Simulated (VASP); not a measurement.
# Ga16As5P11 (P1) in VASP: a series of runs

Ga16As5P11 is run at these levels: PBEsol; tasks: single point.

All numbers are computed with VASP 6.6.1; they aren't measurements. Logs are shortened: lines on timing, memory, paths and dates and some standing lists are left out, and cuts for length are marked.

**1. The cell of the first run**

The typed cell holds 96 atoms: a = 11.629 Å, b = 13.448 Å, c = 12.798 Å, α = 90.00°, β = 90.00°, γ = 90.00°.

**2. Single point, PBEsol**

The input, INCAR:

```
PREC = Accurate ; ENCUT = 520
EDIFF = 1E-7 ; ISMEAR = -1
SIGMA = 0.05 ; LREAL = Auto
LASPH = True ; NELM = 100
ALGO = Normal ; ISIF = 2
LWAVE = False ; LCHARG = False
GGA = PS ; NBANDS = 486
ISYM = 0 ; LUSENCCL = False
```

The input, KPOINTS:

```
Automatic mesh
0
Gamma
  1 1 1
  0.25 0.25 0.25
```

The input, POSCAR:

```
Ga16As5P11
1.0
   11.6285091997     -0.0000000013      0.0000000000
   -0.0000019987     13.4476294381      0.0000000000
    0.0000000000      0.0000000000     12.7979745623
Ga P As
48 33 15
Direct
    0.9996430000      0.1660370000      0.0009250000
    0.0000880000      0.1658580000      0.4964560000
    0.3294700000      0.1698040000      0.9963590000
    0.3295040000      0.1704690000      0.4950880000
    0.1656860000      0.4129590000      0.9978910000
    0.1662570000      0.4175220000      0.4997630000
    0.9951000000      0.6691360000      0.0023150000
    0.9991690000      0.6635110000      0.5024470000
    0.6714550000      0.1705010000      0.0021680000
    0.6710840000      0.1692580000      0.4961110000
    0.5003960000      0.4168590000      0.0017710000
    0.5005770000      0.4172460000      0.5024950000
    0.3373100000      0.6667580000      0.0033110000
    0.3339100000      0.6656710000      0.4950410000
    0.1665720000      0.9162350000      0.9955790000
    0.1715820000      0.9183150000      0.4964230000
    0.8348700000      0.4173510000      0.9965150000
    0.8338970000      0.4154210000      0.5008140000
    0.6685080000      0.6642120000      0.0009630000
    0.6675840000      0.6611670000      0.5033240000
    0.5015690000      0.9115560000      0.0003710000
    0.4966990000      0.9129220000      0.4978820000
    0.8326370000      0.9167010000      0.0001170000
    0.8324410000      0.9217600000      0.5050790000
    0.1626050000      0.0850350000      0.2513850000
    0.1656110000      0.0847250000      0.7545480000
    0.9989760000      0.3292840000      0.2545080000
    0.9984870000      0.3367350000      0.7508530000
    0.5039760000      0.0798420000      0.2433850000
    0.5003480000      0.0847150000      0.7489520000
    0.3378450000      0.3380340000      0.2542860000
    0.3329770000      0.3405350000      0.7509140000
    0.1644760000      0.5886610000      0.2514150000
    0.1612650000      0.5820330000      0.7469500000
    0.9936350000      0.8326180000      0.2471510000
    0.9955450000      0.8303290000      0.7511830000
    0.8326730000      0.0825660000      0.2491320000
    0.8328550000      0.0787080000      0.7562730000
    0.6624160000      0.3318040000      0.2525520000
    0.6674820000      0.3373860000      0.7525240000
    0.5021970000      0.5828860000      0.2509630000
    0.5044170000      0.5813400000      0.7536380000
    0.3379390000      0.8308840000      0.2496770000
    0.3332580000      0.8308950000      0.7560160000
    0.8323730000      0.5861900000      0.2535750000
    0.8331160000      0.5830580000      0.7504330000
    0.6674600000      0.8321030000      0.2450270000
    0.6702020000      0.8293110000      0.7526980000
    0.9980600000      0.1659720000      0.1871740000
    0.1645910000      0.4175310000      0.6859400000
    0.9969200000      0.6678020000      0.1877400000
    0.9971780000      0.6658440000      0.6872520000
    0.6683670000      0.1672370000      0.1873090000
    0.5015710000      0.4178760000      0.1876260000
    0.5019570000      0.4180610000      0.6883380000
    0.3354290000      0.6653210000      0.1890580000
    0.8331050000      0.4185680000      0.6874120000
    0.6673430000      0.6660710000      0.1867070000
    0.6679920000      0.6647730000      0.6889160000
    0.5019060000      0.9138290000      0.1850080000
    0.8312450000      0.9175470000      0.1849120000
    0.8324790000      0.9153610000      0.6902190000
    0.1659070000      0.0841520000      0.4357060000
    0.1649870000      0.0834570000      0.9383500000
    0.0002310000      0.3324590000      0.4391930000
    0.9992390000      0.3314410000      0.9362320000
    0.3336640000      0.3367930000      0.4388800000
    0.3338630000      0.3354290000      0.9360010000
    0.1653360000      0.5833830000      0.4371670000
    0.9979600000      0.8337600000      0.9368510000
    0.8341080000      0.0842610000      0.4348320000
    0.8334090000      0.0829330000      0.9404830000
    0.6660590000      0.3350550000      0.4378990000
    0.6670470000      0.3354580000      0.9378690000
    0.5008950000      0.5817900000      0.4368530000
    0.5015110000      0.5827380000      0.9394060000
    0.3331040000      0.8313170000      0.4342800000
    0.3337210000      0.8315250000      0.9399140000
    0.8337220000      0.5809050000      0.4390840000
    0.8334900000      0.5831460000      0.9362270000
    0.6683390000      0.8300400000      0.9382330000
    0.9975560000      0.1668490000      0.6869180000
    0.3335060000      0.1690270000      0.1866070000
    0.3320230000      0.1706380000      0.6858780000
    0.1659690000      0.4177160000      0.1883930000
    0.6700230000      0.1682690000      0.6864540000
    0.3343840000      0.6639460000      0.6858610000
    0.1665820000      0.9154160000      0.1858650000
    0.1662020000      0.9158840000      0.6877680000
    0.8323800000      0.4165280000      0.1874690000
    0.5010670000      0.9146110000      0.6879080000
    0.4998820000      0.0831740000      0.4339310000
    0.5013820000      0.0831540000      0.9387430000
    0.1652020000      0.5839510000      0.9375470000
    0.9987050000      0.8338100000      0.4376150000
    0.6682950000      0.8306390000      0.4361190000
```

Potentials or basis: VASP PAW PBE potentials, release 64 (Ga_d, P, As).

Command:

```console
$ cat potpaw_PBE.64/Ga_d/POTCAR potpaw_PBE.64/P/POTCAR potpaw_PBE.64/As/POTCAR > POTCAR
$ mpirun -np 1 vasp_std > vasp.out
```

OUTCAR:

```text
PREC = Accurate
   ENCUT = 520
   EDIFF = 1E-7
   ISMEAR = -1
   LREAL = Auto
   LASPH = True
   NELM = 100
   ISIF = 2
   GGA = PS
   ISYM = 0

 ion  position               nearest neighbor table
   1  1.000  0.166  0.001-  64 2.36  72 2.36  66 2.37  49 2.38
   2  0.000  0.166  0.496-  63 2.35  71 2.36  65 2.36  82 2.44
   3  0.329  0.170  0.996-  64 2.36  68 2.36  93 2.43  83 2.44
   4  0.330  0.170  0.495-  67 2.35  63 2.35  92 2.43  84 2.44
   5  0.166  0.413  0.998-  68 2.35  66 2.36  94 2.43  85 2.44
   6  0.166  0.418  0.500-  67 2.36  69 2.37  65 2.37  50 2.38
[... 88 lines left out ...]
  95  0.999  0.834  0.438-  24 2.43  16 2.43   8 2.44  35 2.44
  96  0.668  0.831  0.436-  22 2.41  24 2.43  20 2.44  47 2.45

IMPORTANT INFORMATION: All symmetrisations will be switched off!
NOSYMM: (Re-)initialisation of all symmetry stuff for point group C_1.

----------------------------------------------------------------------------------------

                                     Primitive cell

  volume of cell :    2001.2946

  direct lattice vectors                    reciprocal lattice vectors
    11.628509200 -0.000000001  0.000000000     0.085995546  0.000000013 -0.000000000
    -0.000001999 13.447629438  0.000000000     0.000000000  0.074362549 -0.000000000
     0.000000000  0.000000000 12.797974562    -0.000000000 -0.000000000  0.078137364

  length of vectors
    11.628509200 13.447629438 12.797974562     0.085995546  0.074362549  0.078137364

  position of ions in fractional coordinates (direct lattice)
     0.999643000  0.166037000  0.000925000
     0.000088000  0.165858000  0.496456000
     0.329470000  0.169804000  0.996359000
     0.329504000  0.170469000  0.495088000
     0.165686000  0.412959000  0.997891000
     0.166257000  0.417522000  0.499763000
[... 88 lines left out ...]
     0.998705000  0.833810000  0.437615000
     0.668295000  0.830639000  0.436119000

  ion indices of the primitive-cell ions
   primitive index   ion index
                 1           1
                 2           2
                 3           3
                 4           4
                 5           5
                 6           6
[... 88 lines left out ...]
                95          95
                96          96

----------------------------------------------------------------------------------------

 KPOINTS: Automatic mesh

Automatic generation of k-mesh.
 Grid dimensions read from file:
 generate k-points for:    1    1    1

 Generating k-lattice:

  Cartesian coordinates                     Fractional coordinates (reciprocal lattice)
     0.085995546  0.000000013 -0.000000000     1.000000000  0.000000000  0.000000000
     0.000000000  0.074362549 -0.000000000     0.000000000  1.000000000  0.000000000
    -0.000000000 -0.000000000  0.078137364     0.000000000  0.000000000  1.000000000

  Length of vectors
     0.085995546  0.074362549  0.078137364

  Shift w.r.t. Gamma in fractional coordinates (k-lattice)
     0.250000000  0.250000000  0.250000000

 Subroutine IBZKPT returns following result:
 ===========================================

 Found      4 irreducible k-points:

 Following reciprocal coordinates:
            Coordinates               Weight
  0.250000  0.250000  0.250000      2.000000
  0.250000 -0.250000 -0.250000      2.000000
 -0.250000 -0.250000  0.250000      2.000000
 -0.250000  0.250000 -0.250000      2.000000
   k-points           NKPTS =      4   k-points in BZ     NKDIM =      4   number of bands    NBANDS=    486
   number of dos      NEDOS =    301   number of ions     NIONS =     96
   total plane-waves  NPLWV = 864000
   dimension x,y,z NGX =    90 NGY =  100 NGZ =   96
   dimension x,y,z NGXF=   180 NGYF=  200 NGZF=  192
   ions per type =              48  33  15
   NGX,Y,Z   is equivalent  to a cutoff of  12.87, 12.36, 12.47 a.u.
   NGXF,Y,Z  is equivalent  to a cutoff of  25.73, 24.72, 24.94 a.u.
 SYSTEM =  unknown system
   PREC   = accura    normal or accurate (medium, high low for compatibility)
   ISTART =      0    job   : 0-new  1-cont  2-samecut
   ICHARG =      2    charge: 1-file 2-atom 10-const
   ISPIN  =      1    spin polarized calculation?
   LNONCOLLINEAR =      F non collinear calculations
   LSORBIT =      F    spin-orbit coupling
   LASPH  =      T    aspherical Exc in radial PAW
   ENCUT  =  520.0 eV  38.22 Ry    6.18 a.u.  21.62 25.00 23.80*2*pi/ulx,y,z
   NELM   =    100;   NELMIN=  2; NELMDL= -5     # of ELM steps
   EDIFF  = 0.1E-06   stopping-criterion for ELM
   LREAL  =      T    real-space projection
   EDIFFG = 0.1E-05   stopping-criterion for IOM
   NSW    =      0    number of steps for IOM
   IBRION =     -1    ionic relax: 0-MD 1-quasi-New 2-CG
   NFREE  =      0    steps in history (QN), initial steepest desc. (CG)
   ISIF   =      2    stress and relaxation
   ISYM   =      0    0-nonsym 1-usesym 2-fastsym
   POTIM  = 0.5000    time-step for ionic-motion
   TEBEG  =    0.0;   TEEND  =   0.0 temperature during run
   PSTRESS=    0.0 pullay stress
   NELECT =     864.0000    total number of electrons
   NUPDOWN=      -1.0000    fix difference up-down
   EMIN   =  10.00;   EMAX   =-10.00  energy-range for DOS
   EFERMI =   0.00;   METHOD = LEGACY
   ISMEAR =    -1;   SIGMA  =   0.05  broadening in eV -4-tet -1-fermi 0-gaus
   EFERMI_NEDOS =   21; number of points for ismear=-14 and -15
   IALGO  =     38    algorithm
   IMIX   =      4    mixing-type and parameters
     AMIX     =   0.40;   BMIX     =  1.00
     AMIX_MAG =   1.60;   BMIX_MAG =  1.00
  volume/ion in A,a.u.               =      20.85       140.68
  Fermi-wavevector in a.u.,A,eV,Ry     =   1.237302  2.338162 20.829382  1.530916
  Thomas-Fermi vector in A             =   2.371875
   LORBIT       =      0    0 simple, 1 ext, 2 COOP (PROOUT), +10 PAW based schemes
   GGA     = PS    functional components
   LHFCALC =     F    Hartree Fock is set to
   AEXX    =    0.0000 exact exchange contribution
   IVDW    =     0    specifies the selected vdW correction
   LEPSILON=     F    determine dielectric tensor
   LRPA    =     F    only Hartree local field effects (RPA)
 non-spin polarized calculation
  energy-cutoff  :      520.00
  volume of cell :     2001.29
 maximum number of plane-waves:     53871
 NGX is ok and might be reduce to    90

 number of electron     863.9999978 magnetization

 Free energy of the ion-electron system (eV)
  ---------------------------------------------------
  ext. energy  EPLUGINS =         0.00000000
  ---------------------------------------------------
  free energy    TOTEN  =      -462.68895399 eV

  energy without entropy =     -462.68895260  energy(sigma->0) =     -462.68895329

 E-fermi :   5.0156     XC(G=0):  -9.9630

 val. band max:        4.2882076652   @ k =  -0.2500   0.2500  -0.2500
 cond. band min:       5.7377826601   @ k =   0.2500  -0.2500  -0.2500
 fundamental gap:      1.4495749949
 Fermi energy:         5.0156411882

 k-point     1 :       0.2500    0.2500    0.2500
  band No.  band energies     occupation
      1     -10.3981      2.00000
      2     -10.3950      2.00000
      3     -10.3922      2.00000
      4     -10.3906      2.00000
      5     -10.3885      2.00000
      6     -10.3873      2.00000
[... 436 lines left out ...]
    443       6.4854      0.00000
    444       6.5209      0.00000

 k-point     2 :       0.2500   -0.2500   -0.2500
  band No.  band energies     occupation
      1     -10.3981      2.00000
      2     -10.3950      2.00000
      3     -10.3922      2.00000
      4     -10.3906      2.00000
      5     -10.3887      2.00000
      6     -10.3873      2.00000
[... 436 lines left out ...]
    443       6.4850      0.00000
    444       6.5124      0.00000

 k-point     3 :      -0.2500   -0.2500    0.2500
  band No.  band energies     occupation
      1     -10.3981      2.00000
      2     -10.3951      2.00000
      3     -10.3921      2.00000
      4     -10.3905      2.00000
      5     -10.3889      2.00000
      6     -10.3871      2.00000
[... 436 lines left out ...]
    443       6.4726      0.00000
    444       6.5358      0.00000

 k-point     4 :      -0.2500    0.2500   -0.2500
  band No.  band energies     occupation
      1     -10.3981      2.00000
      2     -10.3950      2.00000
      3     -10.3922      2.00000
      4     -10.3907      2.00000
      5     -10.3884      2.00000
      6     -10.3875      2.00000
[... 436 lines left out ...]
    443       6.4737      0.00000
    444       6.5247      0.00000
 [bands above 444 left out]

------------------------ aborting loop because EDIFF is reached ----------------------------------------

  FORCE on cell =-STRESS in cart. coord.  units (eV):
  Direction    XX          YY          ZZ          XY          YZ          ZX
  --------------------------------------------------------------------------------------
  -------------------------------------------------------------------------------------
  Total        0.1690896      0.1041691      0.2397995     -0.8231167     -0.0904378      0.0488113
  in kB        0.1353681      0.0833947      0.1919764     -0.6589630     -0.0724018      0.0390769
  external PRESSURE =       0.1369131 kB  Pullay stress =       0.0000000 kB

 VOLUME and BASIS-vectors are now :
 -----------------------------------------------------------------------------
  energy-cutoff  :      520.00
  volume of cell :     2001.29
      direct lattice vectors                 reciprocal lattice vectors
    11.628509200 -0.000000001  0.000000000     0.085995546  0.000000013 -0.000000000
    -0.000001999 13.447629438  0.000000000     0.000000000  0.074362549 -0.000000000
     0.000000000  0.000000000 12.797974562    -0.000000000 -0.000000000  0.078137364

 POSITION                                       TOTAL-FORCE (eV/Angst)
 -----------------------------------------------------------------------------------
     11.62436      2.23280      0.01184        -0.029730     -0.004698      0.000711
      0.00102      2.23040      6.35363        -0.028476     -0.003925     -0.016184
      3.83124      2.28346     12.75138        -0.040524      0.001815     -0.011288
      3.83164      2.29240      6.33612        -0.042852      0.000425     -0.009023
      1.92668      5.55332     12.77098        -0.026254     -0.018757     -0.009249
      1.93332      5.61468      6.39595        -0.026375     -0.004800      0.002053
[... 88 lines left out ...]
     11.61345     11.21277      5.60059         0.033811      0.007594     -0.007098
      7.77127     11.17013      5.58144         0.034419      0.013229     -0.002244
 -----------------------------------------------------------------------------------
    total drift:                               -0.004117     -0.005959     -0.007208

  FREE ENERGIE OF THE ION-ELECTRON SYSTEM (eV)
  ---------------------------------------------------
  free  energy   TOTEN  =      -462.6889539855 eV

  energy  without entropy=     -462.6889525967  energy(sigma->0) =     -462.68895329
```

Run time: 11 min. Hardware: 1 × NVIDIA H100 80GB with 1 thread of AMD EPYC 7R13 (Zen 3), shared host; peak memory 3.7 GiB.

Results:

* Free energy: -462.6890 eV
* Pressure: 0.0 GPa
* Largest force: 0.047 eV/Å
* Band gap on the k mesh: 1.45 eV

Forces on the atoms (eV/Å):
```
Ga  -0.030 -0.005  0.001
Ga  -0.028 -0.004 -0.016
Ga  -0.041  0.002 -0.011
Ga  -0.043  0.000 -0.009
Ga  -0.026 -0.019 -0.009
Ga  -0.026 -0.005  0.002
Ga  -0.040  0.003  0.006
Ga  -0.028 -0.016  0.008
Ga  -0.014  0.005  0.006
Ga  -0.014  0.007 -0.011
Ga  -0.027 -0.001  0.001
Ga  -0.027 -0.002  0.004
Ga  -0.013  0.007  0.008
Ga  -0.025 -0.004 -0.012
Ga  -0.025 -0.004 -0.014
Ga  -0.014  0.007 -0.009
Ga  -0.025 -0.003 -0.014
Ga  -0.027 -0.001 -0.001
Ga  -0.026 -0.003  0.000
Ga  -0.026 -0.020  0.008
Ga  -0.029 -0.021  0.005
Ga  -0.045 -0.014 -0.005
Ga  -0.026 -0.002  0.003
Ga  -0.028  0.014  0.013
Ga   0.010  0.000  0.010
Ga   0.028 -0.008  0.017
Ga   0.025 -0.021  0.013
Ga   0.023  0.009  0.002
Ga   0.038 -0.010 -0.009
Ga   0.025 -0.004 -0.003
Ga   0.040  0.005  0.011
Ga   0.025  0.012  0.002
Ga   0.021  0.014  0.003
Ga   0.012 -0.017 -0.013
Ga   0.008 -0.016 -0.013
Ga   0.011 -0.016  0.004
Ga   0.023 -0.006  0.000
Ga   0.027 -0.021  0.012
Ga   0.012 -0.011  0.005
Ga   0.025  0.010  0.006
Ga   0.023 -0.007  0.000
Ga   0.041 -0.012  0.007
Ga   0.039 -0.013  0.007
Ga   0.029 -0.006  0.018
Ga   0.026  0.007  0.004
Ga   0.025 -0.003 -0.004
Ga   0.023 -0.005 -0.017
Ga   0.040 -0.009  0.003
P   -0.027  0.010  0.005
P   -0.022  0.008  0.005
P   -0.020  0.006  0.004
P   -0.027  0.007  0.006
P   -0.028 -0.002  0.006
P   -0.024  0.008  0.006
P   -0.021  0.012  0.002
P   -0.018  0.006  0.002
P   -0.024  0.008  0.006
P   -0.022  0.010  0.001
P   -0.018  0.000  0.001
P   -0.022 -0.003  0.002
P   -0.020  0.006  0.003
P   -0.028  0.002  0.009
P    0.025  0.010 -0.004
P    0.025  0.009 -0.003
P    0.023  0.005 -0.005
P    0.017  0.001 -0.003
P    0.025  0.004 -0.004
P    0.024  0.002 -0.002
P    0.023 -0.002 -0.004
P    0.025  0.002 -0.005
P    0.031 -0.003 -0.006
P    0.029 -0.007 -0.006
P    0.025  0.001 -0.006
P    0.026  0.006 -0.004
P    0.022 -0.001 -0.003
P    0.026 -0.006 -0.005
P    0.029  0.005 -0.005
P    0.025  0.004 -0.006
P    0.023  0.003  0.000
P    0.024  0.013  0.001
P    0.018  0.005  0.000
As  -0.028 -0.002  0.001
As  -0.015  0.004 -0.002
As  -0.033  0.004  0.005
As  -0.023 -0.017  0.004
As  -0.025  0.003  0.001
As  -0.026  0.014  0.000
As  -0.019  0.007 -0.003
As  -0.021  0.009  0.001
As  -0.017 -0.003  0.005
As  -0.028  0.002  0.003
As   0.026  0.011 -0.007
As   0.021  0.013  0.002
As   0.027  0.013 -0.006
As   0.034  0.008 -0.007
As   0.034  0.013 -0.002
```

Stress tensor (GPa, compression positive):
```
 0.01 -0.07  0.00
-0.07  0.01 -0.01
 0.00 -0.01  0.02
```

Caveat: the PAW data sets were made with another functional, which shifts forces and pressure a little; a shifted mesh leaves out Γ, where band edges can lie. A k mesh can miss the band edges.

[end of part 1 of 2]
